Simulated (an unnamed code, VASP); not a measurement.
## One calculation of Cu, two programs

```xyz
1
Lattice="-1.4809 1.4809 1.2740 1.4809 -1.4809 1.2740 1.4809 1.4809 -1.2740" Properties=species:S:1:pos:R:3 pbc="T T T"
Cu    0.0000    0.0000    0.0000
```

Alike in both runs: task single point; functional LDA; k mesh 22 × 22 × 22; occupations gaussian, width 0.15 eV; no spin polarisation.

```csv
,VASP,unnamed code
version,VASP 6.6.1,unnamed code
potentials or method,"VASP PAW LDA potentials, release 64 (Cu), cutoff 520 eV","scalar-relativistic, plane waves, PAW"
valence electrons in the cell,11,19
```

```csv
,VASP,unnamed code,unnamed code less VASP
gap on the k mesh at the Fermi level (eV),none,none,-
pressure (GPa),-2.4,-3.3,-0.89
"traceless stress, the component that is largest in VASP (GPa)",2.46,2.41,-0.051
```

LDA's correlation is that of Perdew and Zunger in VASP and of Perdew and Wang (1992) in the unnamed code. A gap of «none» marks a metal or a gap that the smearing closes. VASP's potentials hold 11 valence electrons a cell and the unnamed code's 19, so a difference there can come from the potentials and not from the codes.

How long it took:

|  | VASP | unnamed code |
| --- | --- | --- |
| wall time | not given | 3.4 s |
| run on | 1 core | 1 thread |
| processor | Intel Xeon 6975P-C (Granite Rapids) | AMD EPYC 9R45 (Zen 5) |
| launch command | `mpirun -np 1 vasp_std > vasp.out` | `dft run input.yaml --threads 1 --pin off --max-ram 2048MiB --backend cpu --events-out ev --progress --plain --runs-dir out` |

Each run was timed once on a host shared with other jobs, which can slow it. A run may also have computed things that aren't shown. The unnamed code was a development build.
